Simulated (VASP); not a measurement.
A run of VASP 6.6.1 is set up as follows.

The input INCAR:

```
SYSTEM = InAs
ALGO     = Normal         ! electronic algorithm
EDIFF    = 1E-6           ! SCF threshold, eV
ENCUT    = 500            ! plane-wave cutoff, eV
GGA      = PS             ! functional
GGA_COMPAT= .FALSE.      
ISIF     = 2              ! what is computed and relaxed
ISMEAR   = 0              ! smearing method
LASPH    = .TRUE.         ! aspherical terms in the spheres
LCHARG   = .FALSE.        ! write CHGCAR
LREAL    = .FALSE.        ! projectors in reciprocal space
LWAVE    = .FALSE.        ! write WAVECAR
NBANDS   = 16             ! bands
NELM     = 120            ! most SCF steps
PREC     = Accurate       ! precision mode
SIGMA    = 0.1            ! smearing width, eV
```

The input KPOINTS:

```
k-points
0
G
  12 12 12
  0 0 0
```

The input POSCAR:

```
InAs
1.0
    0.0000000000      2.8895657014      2.8895657014
    2.8895657014      0.0000000000      2.8895657014
    2.8895657014      2.8895657014      0.0000000000
In As
1 1
Direct
    0.0000000000      0.0000000000      0.0000000000
    0.2500000000      0.2500000000      0.2500000000
```

Potentials or basis: VASP PAW PBE potentials, release 64 (In_d, As).

Launch:

```bash
$ cat potpaw_PBE.64/In_d/POTCAR potpaw_PBE.64/As/POTCAR > POTCAR
$ mpirun -np 1 vasp_std > vasp.out
```

(1) Estimate the band gap on the k mesh.

(2) Estimate the pressure.

Answers

(1) 0.41 eV.

(2) 12.7 GPa.

Caveat: the cell stands under pressure; semilocal functionals underestimate gaps, and a narrow one can read as zero; the PAW data sets were made with another functional, which shifts forces and pressure a little; spin-orbit coupling is left out, which moves the levels of the heavy elements.

Run time: the PBEsol single point behind this (2 atoms in its input) took 47 s on one MPI rank of Intel Xeon 8481C. The host was shared with other jobs.
